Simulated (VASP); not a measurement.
Runs of VASP 6.6.1 on InP. The structure is that of space group F-43m (No. 216), or close to it. The cells are those of the table. 

| task | level | cell | k mesh | cutoff (eV) | smearing | grid for exact exchange (PRECFOCK) | share of exact exchange | screening parameter | gap on the mesh (eV) | pressure (GPa) |
| --- | --- | --- | --- | --- | --- | --- | --- | --- | --- | --- |
| single point | HSE06 | a = 4.177 Å, angles 60.0°, 2 atoms | 6 × 6 × 6 | 520 | gaussian 0.01 eV | Normal | 0.25 | 0.2079 1/Å | 1.35 | (b) |
| single point | PBE | a = 4.213 Å, angles 60.0°, 2 atoms | 8 × 8 × 8 | 520 | fermi-dirac 0.02 eV | - | - | - | 0.44 | 0.0 |
| single point | PBE | a = 4.177 Å, angles 60.0°, 2 atoms | 8 × 8 × 8 | 520 | fermi-dirac 0.02 eV | - | - | - | (a) | 1.6 |
| relaxation of cell and atoms | PBE | relaxed from a = 4.006 Å, angles 60.0°, 2 atoms | 8 × 8 × 8 | 600 | fermi-dirac 0.02 eV | - | - | - | 0.44 | 0.0 |
| single point | PBE0 | a = 4.177 Å, angles 60.0°, 2 atoms | 6 × 6 × 6 | 520 | gaussian 0.01 eV | Normal | 0.25 | - | 1.99 | -0.6 |

Alike in all rows: potentials or basis VASP PAW PBE potentials, release 64 (In_d, P); no spin polarisation.

Task: Estimate the missing entries.

Result: (a) 0.58; (b) -0.4.

Caveats: spin-orbit coupling is left out, which moves the levels of the heavy elements; semilocal functionals underestimate gaps, and a narrow one can read as zero (at least some runs); the PAW data sets were made with another functional, which shifts forces and pressure a little (at least some runs).

A k mesh can miss the band edges, and the runs leave out spin-orbit coupling on In.

Wall-clock times with 2 atoms in the input: PBE single point (2 runs), 26 to 30 s each; PBE cell relaxation, 59 s; HSE06 single point, 37 min; PBE0 single point, 47 min. They ran on one MPI rank of Intel Xeon Platinum 8375C (Ice Lake). Launch command: `mpirun -np 1 vasp_std > vasp.out`. The times give a sense of scale, and aren't a controlled comparison. The hosts were shared, so the times are rough.
